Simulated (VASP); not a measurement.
# Cr (Fmmm) in VASP: further runs

Runs on Cr. Level: PBE. Tasks: single point.

All numbers are computed with VASP 6.6.1; they aren't measurements. Logs are shortened: lines on timing, memory, paths and dates and some standing lists are left out, and cuts for length are marked.

### 1 The cell of the first run

The structure is orthorhombic, space group Fmmm (No. 69). The conventional cell has a = 2.884 Å, b = 4.007 Å, c = 4.150 Å, α = 90.00°, β = 90.00°, γ = 90.00°. Within 3.3 Å of Cr (site symmetry mmm) lie 14 Cr at 2.47 to 2.88 Å.

### 2 Single point, PBE (strain +0.0350 x Voigt [0, 0, 0, 1, 0, 0])

Contents of INCAR:

```
ALGO = Fast
EDIFF = 1E-6
ENCUT = 520
GGA = PE
ISIF = 2
ISMEAR = 0
LASPH = T
LCHARG = F
LREAL = F
LWAVE = F
NBANDS = 12
NELM = 100
PREC = Accurate
SIGMA = 0.15
```

Contents of KPOINTS:

```
k-points
0
Gamma
  24 24 24
```

Contents of POSCAR:

```
Cr
1.0
   -1.4419500000      1.4671841250      1.4671841250
    1.4419500000     -1.4167158750      1.4167158750
    1.4419500000      1.4167158750     -1.4167158750
Cr
1
Direct
    0.0000000000      0.0000000000      0.0000000000
```

Potentials or basis: VASP PAW PBE potentials, release 64 (Cr_pv).

Run with:

```console
> cat potpaw_PBE.64/Cr_pv/POTCAR > POTCAR
> mpirun -np 1 vasp_std > vasp.out
```

OUTCAR:

```text
EDIFF = 1E-6
   ENCUT = 520
   GGA = PE
   ISIF = 2
   ISMEAR = 0
   LASPH = T
   LREAL = F
   NELM = 100
   PREC = Accurate

 ion  position               nearest neighbor table
   1  0.000  0.000  0.000-

  LATTYP: Found a face centered orthorhombic cell.
 ALAT       =     2.8839000000
 B/A-ratio  =     1.3894648250
 C/A-ratio  =     1.4389622997

  Lattice vectors:

 A1 = (   0.0000000000,   2.8839000000,   0.0504682500)
 A2 = (   1.4419500000,   1.4671841250,   1.4671841250)
 A3 = (   1.4419500000,   1.4167158750,  -1.4167158750)

Analysis of symmetry for initial positions (statically):
=====================================================================
 Subroutine PRICEL returns:
 Original cell was already a primitive cell.

 Routine SETGRP: Setting up the symmetry group for a
 face centered orthorhombic supercell.

 Subroutine GETGRP returns: Found  8 space group operations
 (whereof  8 operations were pure point group operations)
 out of a pool of  8 trial point group operations.

The static configuration has the point symmetry D_2h.

Analysis of symmetry for dynamics (positions and initial velocities):
=====================================================================
 Subroutine PRICEL returns:
 Original cell was already a primitive cell.

 Routine SETGRP: Setting up the symmetry group for a
 face centered orthorhombic supercell.

 Subroutine GETGRP returns: Found  8 space group operations
 (whereof  8 operations were pure point group operations)
 out of a pool of  8 trial point group operations.

The dynamic configuration has the point symmetry D_2h.

 Subroutine INISYM returns: Found  8 space group operations
 (whereof  8 operations are pure point group operations),
 and found     1 'primitive' translations

----------------------------------------------------------------------------------------

                                     Primitive cell

  volume of cell :      11.9889

  direct lattice vectors                    reciprocal lattice vectors
    -1.441950000  1.467184125  1.467184125     0.000000000  0.340788856  0.340788856
     1.441950000 -1.416715875  1.416715875     0.346752661 -0.006070031  0.346858887
     1.441950000  1.416715875 -1.416715875     0.346752661  0.346858887 -0.006070031

  length of vectors
     2.526752524  2.468478791  2.468478791     0.481948223  0.490494996  0.490494996

  position of ions in fractional coordinates (direct lattice)
     0.000000000  0.000000000  0.000000000

  ion indices of the primitive-cell ions
   primitive index   ion index
                 1           1

----------------------------------------------------------------------------------------

 KPOINTS: k-points

Automatic generation of k-mesh.
 Grid dimensions read from file:
 generate k-points for:   24   24   24

 Generating k-lattice:

  Cartesian coordinates                     Fractional coordinates (reciprocal lattice)
     0.000000000  0.014199536  0.014199536     0.041666667  0.000000000  0.000000000
     0.014448028 -0.000252918  0.014452454    -0.000000000  0.041666667  0.000000000
     0.014448028  0.014452454 -0.000252918    -0.000000000  0.000000000  0.041666667

  Length of vectors
     0.020081176  0.020437291  0.020437291

  Shift w.r.t. Gamma in fractional coordinates (k-lattice)
     0.000000000  0.000000000  0.000000000

 Subroutine IBZKPT returns following result:
 ===========================================

 Found   1963 irreducible k-points:

 Following reciprocal coordinates:
            Coordinates               Weight
  0.000000  0.000000  0.000000      1.000000
  0.041667  0.000000  0.000000      2.000000
  0.083333  0.000000  0.000000      2.000000
  0.125000  0.000000  0.000000      2.000000
  0.166667  0.000000  0.000000      2.000000
  0.208333  0.000000  0.000000      2.000000
[... 16 lines left out ...]
  0.375000  0.041667  0.000000      8.000000
  0.416667  0.041667  0.000000      8.000000
 [... further k-points ...]
   k-points           NKPTS =   1963   k-points in BZ     NKDIM =   1963   number of bands    NBANDS=     12
   number of dos      NEDOS =    301   number of ions     NIONS =      1
   total plane-waves  NPLWV =   6480
   dimension x,y,z NGX =    20 NGY =   18 NGZ =   18
   dimension x,y,z NGXF=    40 NGYF=   36 NGZF=   36
   ions per type =               1
   NGX,Y,Z   is equivalent  to a cutoff of  13.16, 12.12, 12.12 a.u.
   NGXF,Y,Z  is equivalent  to a cutoff of  26.32, 24.25, 24.25 a.u.
 SYSTEM =  unknown system
   PREC   = accura    normal or accurate (medium, high low for compatibility)
   ISTART =      0    job   : 0-new  1-cont  2-samecut
   ICHARG =      2    charge: 1-file 2-atom 10-const
   ISPIN  =      1    spin polarized calculation?
   LNONCOLLINEAR =      F non collinear calculations
   LSORBIT =      F    spin-orbit coupling
   LASPH  =      T    aspherical Exc in radial PAW
   ENCUT  =  520.0 eV  38.22 Ry    6.18 a.u.   4.70  4.59  4.59*2*pi/ulx,y,z
   NELM   =    100;   NELMIN=  2; NELMDL= -5     # of ELM steps
   EDIFF  = 0.1E-05   stopping-criterion for ELM
   LREAL  =      F    real-space projection
   EDIFFG = 0.1E-04   stopping-criterion for IOM
   NSW    =      0    number of steps for IOM
   IBRION =     -1    ionic relax: 0-MD 1-quasi-New 2-CG
   NFREE  =      0    steps in history (QN), initial steepest desc. (CG)
   ISIF   =      2    stress and relaxation
   ISYM   =      2    0-nonsym 1-usesym 2-fastsym
   POTIM  = 0.5000    time-step for ionic-motion
   TEBEG  =    0.0;   TEEND  =   0.0 temperature during run
   PSTRESS=    0.0 pullay stress
   NELECT =      12.0000    total number of electrons
   NUPDOWN=      -1.0000    fix difference up-down
   EMIN   =  10.00;   EMAX   =-10.00  energy-range for DOS
   EFERMI =   0.00;   METHOD = LEGACY
   ISMEAR =     0;   SIGMA  =   0.15  broadening in eV -4-tet -1-fermi 0-gaus
   EFERMI_NEDOS =   21; number of points for ismear=-14 and -15
   IALGO  =     68    algorithm
   IMIX   =      4    mixing-type and parameters
     AMIX     =   0.40;   BMIX     =  1.00
     AMIX_MAG =   1.60;   BMIX_MAG =  1.00
  volume/ion in A,a.u.               =      11.99        80.90
  Fermi-wavevector in a.u.,A,eV,Ry     =   1.637606  3.094626 36.487465  2.681753
  Thomas-Fermi vector in A             =   2.728718
   LORBIT       =      0    0 simple, 1 ext, 2 COOP (PROOUT), +10 PAW based schemes
   GGA     = PE    functional components
   LHFCALC =     F    Hartree Fock is set to
   AEXX    =    0.0000 exact exchange contribution
   IVDW    =     0    specifies the selected vdW correction
   LEPSILON=     F    determine dielectric tensor
   LRPA    =     F    only Hartree local field effects (RPA)
 non-spin polarized calculation
 RMM-DIIS sequential band-by-band and
 Gauss-broadening in eV      SIGMA  =   0.15
  energy-cutoff  :      520.00
  volume of cell :       11.99
 maximum number of plane-waves:       338
   NGX =  9   NGY =  9   NGZ =  9

 number of electron      11.9999992 magnetization

 Free energy of the ion-electron system (eV)
  ---------------------------------------------------
  ext. energy  EPLUGINS =         0.00000000
  ---------------------------------------------------
  free energy    TOTEN  =        -9.50266270 eV

  energy without entropy =       -9.49509185  energy(sigma->0) =       -9.49887728

 E-fermi :  10.4609     XC(G=0): -13.4587

 val. band max:       10.4593327839   @ k =  -0.2917   0.2917   0.2917
 cond. band min:      10.4628677434   @ k =  -0.1667   0.1667   0.1250
 fundamental gap:      0.0035349595
 Fermi energy:        10.4609187829

 k-point     1 :       0.0000    0.0000    0.0000
  band No.  band energies     occupation
      1     -32.3603      2.00000
      2     -32.3253      2.00000
      3     -32.2951      2.00000
      4       2.7309      2.00000
      5       9.3881      2.00000
      6       9.5603      2.00000
      7       9.7742      2.00000
      8      11.5433      0.00000
      9      11.5631      0.00000
     10      17.5344      0.00000
     11      31.9970      0.00000
     12      32.4717      0.00000

 k-point     2 :       0.0417    0.0000    0.0000
  band No.  band energies     occupation
      1     -32.3737      2.00000
      2     -32.3291      2.00000
      3     -32.2953      2.00000
      4       2.8024      2.00000
      5       9.3625      2.00000
      6       9.5485      2.00000
      7       9.8199      2.00000
      8      11.5408      0.00000
      9      11.5479      0.00000
     10      17.5344      0.00000
     11      31.7949      0.00000
     12      32.5234      0.00000

 k-point     3 :       0.0833    0.0000    0.0000
  band No.  band energies     occupation
      1     -32.4131      2.00000
      2     -32.3404      2.00000
      3     -32.2960      2.00000
      4       3.0139      2.00000
      5       9.2880      2.00000
      6       9.5100      2.00000
      7       9.9551      2.00000
      8      11.4834      0.00000
      9      11.5617      0.00000
     10      17.5343      0.00000
     11      31.2120      0.00000
     12      32.6700      0.00000
[... 286 lines left out ...]
 k-point    23 :       0.3750    0.0417    0.0000
  band No.  band energies     occupation
      1     -33.0399      2.00000
      2     -32.5289      2.00000
      3     -32.3126      2.00000
      4       6.1812      2.00000
      5       8.1786      2.00000
      6      10.0428      1.99992
      7      11.5789      0.00000
      8      11.9662      0.00000
      9      12.7239      0.00000
     10      17.5304      0.00000
     11      21.2700      0.00000
     12      28.0250      0.00000

 k-point    24 :       0.4167    0.0417    0.0000
  band No.  band energies     occupation
      1     -33.0867      2.00000
      2     -32.5437      2.00000
      3     -32.3135      2.00000
      4       6.2298      2.00000
      5       8.0996      2.00000
      6      10.5446      0.43024
      7      11.6166      0.00000
      8      12.0395      0.00000
      9      13.0124      0.00000
     10      17.5280      0.00000
     11      20.2454      0.00000
     12      27.6938      0.00000

 [... further k-points ...]
[... 5 lines left out ...]
  --------------------------------------------------------------------------------------
  -------------------------------------------------------------------------------------
  Total       -0.6801537     -0.6878062     -0.6878062     -0.0000000     -0.2316322     -0.0000000
  in kB      -90.8950224    -91.9176876    -91.9176876     -0.0000000    -30.9550777     -0.0000000
  external PRESSURE =     -91.5767992 kB  Pullay stress =       0.0000000 kB

 VOLUME and BASIS-vectors are now :
 -----------------------------------------------------------------------------
  energy-cutoff  :      520.00
  volume of cell :       11.99
      direct lattice vectors                 reciprocal lattice vectors
    -1.441950000  1.467184125  1.467184125     0.000000000  0.340788856  0.340788856
     1.441950000 -1.416715875  1.416715875     0.346752661 -0.006070031  0.346858887
     1.441950000  1.416715875 -1.416715875     0.346752661  0.346858887 -0.006070031

 POSITION                                       TOTAL-FORCE (eV/Angst)
 -----------------------------------------------------------------------------------
      0.00000      0.00000      0.00000         0.000000      0.000000      0.000000
 -----------------------------------------------------------------------------------
    total drift:                                0.000000     -0.000000      0.000000

  FREE ENERGIE OF THE ION-ELECTRON SYSTEM (eV)
  ---------------------------------------------------
  free  energy   TOTEN  =        -9.5026626990 eV

  energy  without entropy=       -9.4950918537  energy(sigma->0) =       -9.49887728
```

It took 2.1 min on 1 thread of AMD EPYC 9R45 (Zen 5), shared host; peak memory 0.32 GiB.

Results:

| Property | Result |
| --- | --- |
| Free energy | -9.5027 eV |
| Pressure | -9.2 GPa |
| Band gap on the k mesh | zero (bands 6 and 7 overlap by 2.95 eV) |

Caveat: the cell differs from its parent crystal (strain +0.0350 x Voigt [0, 0, 0, 1, 0, 0]); the cell stands under tension; the run has no spin polarisation. Spin polarisation is off, so any magnetic state and its effect on volume and gap are missing.

### 3 Single point, PBE (strain +0.0250 x Voigt [0, 0, 0, 1, 0, 0])

Contents of INCAR:

```
SYSTEM = Cr
ALGO = Fast ; EDIFF = 1E-7
ENCUT = 520 ; GGA = PE
ISIF = 2 ; ISMEAR = 0
LASPH = .TRUE. ; LCHARG = .FALSE.
LREAL = .FALSE. ; LWAVE = .FALSE.
NBANDS = 12 ; NELM = 100
PREC = Accurate ; SIGMA = 0.15
```

Contents of KPOINTS:

```
k-points
0
G
  24 24 24
  0 0 0
```

Contents of POSCAR:

```
Cr
1.0
   -1.4419500000      1.4599743750      1.4599743750
    1.4419500000     -1.4239256250      1.4239256250
    1.4419500000      1.4239256250     -1.4239256250
Cr
1
Direct
    0.0000000000      0.0000000000      0.0000000000
```

Potentials or basis: VASP PAW PBE potentials, release 64 (Cr_pv).

Run with:

```console
> cat potpaw_PBE.64/Cr_pv/POTCAR > POTCAR
> mpirun -np 1 vasp_std > vasp.out
```

Wall time 2.2 min (1 thread of AMD EPYC 9R45 (Zen 5), shared host); peak memory 0.33 GiB.

The run converged. Its results:

```yaml
Free_energy: -9.5045 eV
Pressure: -9.2 GPa
Band_gap_on_the_k_mesh: zero (bands 6 and 7 overlap by 3.00 eV)
```

Stress tensor (GPa, compression positive):
```
-9.21  0.00  0.00
 0.00 -9.26 -2.22
 0.00 -2.22 -9.26
```

Levels at points of the mesh, in eV from the Fermi level:
| k point | band 3 | band 4 | band 5 | band 6 | band 7 | band 8 | band 9 | band 10 |
| --- | --- | --- | --- | --- | --- | --- | --- | --- |
| (0.00, 0.00, 0.00) | -42.77 | -7.73 | -1.02 | -0.89 | -0.74 | 1.08 | 1.09 | 7.07 |
| (0.50, 0.00, 0.00) | -42.78 | -4.26 | -2.39 | 0.79 | 1.14 | 1.48 | 2.60 | 7.06 |
| (0.00, 0.50, 0.00) | -42.79 | -4.26 | -2.35 | 1.02 | 1.07 | 1.39 | 2.67 | 7.06 |
| (0.00, 0.50, 0.50) | -42.81 | -4.26 | -2.30 | 1.00 | 1.25 | 1.30 | 2.75 | 7.07 |
| (0.50, 0.50, 0.50) | -43.32 | -4.10 | -4.09 | 2.18 | 2.30 | 2.43 | 7.07 | 10.21 |

Caveat: the cell differs from its parent crystal (strain +0.0250 x Voigt [0, 0, 0, 1, 0, 0]); the cell stands under tension; the run has no spin polarisation. Spin polarisation is off, so any magnetic state and its effect on volume and gap are missing.
